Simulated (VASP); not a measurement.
PbSe:

```xyz
2
Lattice="0.0000 3.0208 3.0208 3.0208 0.0000 3.0208 3.0208 3.0208 0.0000" Properties=species:S:1:pos:R:3 pbc="T T T"
Pb    0.0000    0.0000    0.0000
Se    3.0208    3.0208    3.0208
```

Base run:

```yaml
Program: VASP 6.6.1
Functional: r2SCAN
Potentials_or_basis: VASP PAW PBE potentials, release 64 (Pb_d, Se)
Cutoff: 550 eV
k_mesh: 9 × 9 × 9
Occupations: fermi-dirac, width 0.01 eV
Spin: no spin polarisation
```

Its results: pressure 4.0 GPa.

Q: The run is repeated on the same cell with these changes: functional from r2SCAN to PBE; cutoff from 550 eV to 400 eV; further incar settings from ALGO = Normal; EDIFF = 1e-06; NBANDS = 17 to ALGO = Normal; EDIFF = 1e-08; NBANDS = 17. What comes out?

A: Pressure 4.8 GPa.

Caveats: the cell stands under pressure; the PAW data sets were made with another functional, which shifts forces and pressure a little (at least some runs).

Run times: of two timed runs behind this (inputs of 2 atoms), the shorter needed 29 s of wall time and the longer 1.9 min, on one MPI rank of AMD EPYC 7R13 (Zen 3) or Intel Xeon Platinum 8259CL (Skylake/Cascade Lake). Of these: r2SCAN single point, 1.9 min. The hosts were shared with other jobs.
